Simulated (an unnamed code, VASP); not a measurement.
# CoPdO2 in VASP and in the unnamed code

Contents of INCAR:

```
ALGO = Normal
EDIFF = 1E-6
ENCUT = 600
GGA = CA
GGA_COMPAT = False
ISIF = 2
ISMEAR = 0
ISPIN = 2
LASPH = True
LCHARG = False
LDAU = True
LDAUJ = 0 0 0
LDAUL = 2 2 -1
LDAUPRINT = 1
LDAUTYPE = 2
LDAUU = 1 1 0
LMAXMIX = 4
LORBIT = 11
LREAL = False
LWAVE = False
MAGMOM = 0.01 0.04 0 0
NBANDS = 28
NELM = 200
PREC = Accurate
SIGMA = 0.05
```

File KPOINTS:

```
k-points
0
Gamma
  8 8 8
```

File POSCAR:

```
CoPdO2
1.0
    1.4224998100      0.8212806500      5.9600012600
   -1.4224998100      0.8212806500      5.9600012600
    0.0000000000     -1.6425613000      5.9600012600
Co Pd O
1 1 2
Direct
    0.5000000000      0.5000000000      0.5000000000
    0.0000000000      0.0000000000      0.0000000000
    0.1121500000      0.1121500000      0.1121500000
    0.8878500000      0.8878500000      0.8878500000
```

Input for the unnamed code:

```yaml
crystal:
  lattice:
    - [1.42249981, 0.82128065, 5.96000126]
    - [-1.42249981, 0.82128065, 5.96000126]
    - [0.0, -1.6425613, 5.96000126]
  atoms:
    - { symbol: Co, position: [0.5, 0.5, 0.5], spin: 3.0 }
    - { symbol: Pd, position: [0.0, 0.0, 0.0], spin: -0.8 }
    - { symbol: O, position: [0.11215, 0.11215, 0.11215] }
    - { symbol: O, position: [0.88785, 0.88785, 0.88785] }
basis:
  ecutwfc: 420
  ecutrho_ratio: 4
kpoints:
  mp_grid: { grid: [8, 8, 8] }
hamiltonian:
  xc: lda
  hubbard:
    sites: [{ site: 0, l: d, u_eff: 1.0 }, { site: 1, l: d, u_eff: 1.0 }]
scf:
  occupations: { method: gaussian, width: 0.05 }
  lower_state_search: "off"
  max_iter: 150
output:
  forces: true
  stress: true
  eigenvalues: true
  populations: true
  hubbard: { sites: [{ site: 0, l: d }, { site: 1, l: d }] }
magnetization:
  spin_polarized: true
  spin_locking: { lock_spins: true, n_iters: 12 }
```

Alike in both runs: task single point; functional LDA; k mesh 8 × 8 × 8; occupations gaussian, width 0.05 eV; collinear spin; Hubbard terms Co d U = 1.0 eV, Pd d U = 1.0 eV.

|  | VASP | unnamed code |
| --- | --- | --- |
| version | VASP 6.6.1 | unnamed code |
| potentials or method | VASP PAW LDA potentials, release 64 (Co, Pd, O) | scalar-relativistic, plane waves, PAW |
| plane-wave cutoff (eV) | 600 | 420 |
| valence electrons in the cell | 31 | 47 |

|  | VASP | unnamed code | unnamed code less VASP |
| --- | --- | --- | --- |
| gap on the k mesh at the Fermi level (eV) | none | none | - |
| pressure (GPa) | -16.5 | -15.3 | +1.11 |
| traceless stress, the component that is largest in VASP (GPa) | -3.96 | -3.52 | +0.435 |
| rms of the force components (eV/Å) | 0.128 | 0.175 | +0.0472 |
| net moment per atom (μB) | 0.02 | 0.02 | -0.005 |
| size of the moment on the site where the two differ most (μB) | 0.07 | 0.04 | -0.032 |

LDA's correlation is that of Perdew and Zunger in VASP and of Perdew and Wang (1992) in the unnamed code. Site moments also hang on the region over which each program counts them. The programs project onto different local orbitals, so the same U acts differently, and such runs can settle in different states. Atom by atom the forces differ by 0.047 eV/Å (rms over components). A gap of «none» marks a metal or a gap that the smearing closes. VASP's potentials hold 31 valence electrons a cell and the unnamed code's 47, so a difference there can come from the potentials and not from the codes. The unnamed code's warnings: filled band counts differ across k points, seeded moment not kept, stress scf threshold loose.

Time and hardware:

|  | VASP | unnamed code |
| --- | --- | --- |
| wall time | not given | 16 s |
| run on | 1 core | 2 threads |
| processor | virtual AMD Turin | Intel Xeon 6975P-C (Granite Rapids) |
| launch command | `mpirun -np 1 vasp_std > vasp.out` | `dft run input.yaml --threads 2 --pin off --max-ram 3072MiB --backend cpu --events-out ev --progress --plain --runs-dir out` |

Each time is that of a single run on a shared host, so it is rough. A time includes anything else that the run computed. The unnamed code was a development build. These times show the scale of the cost.
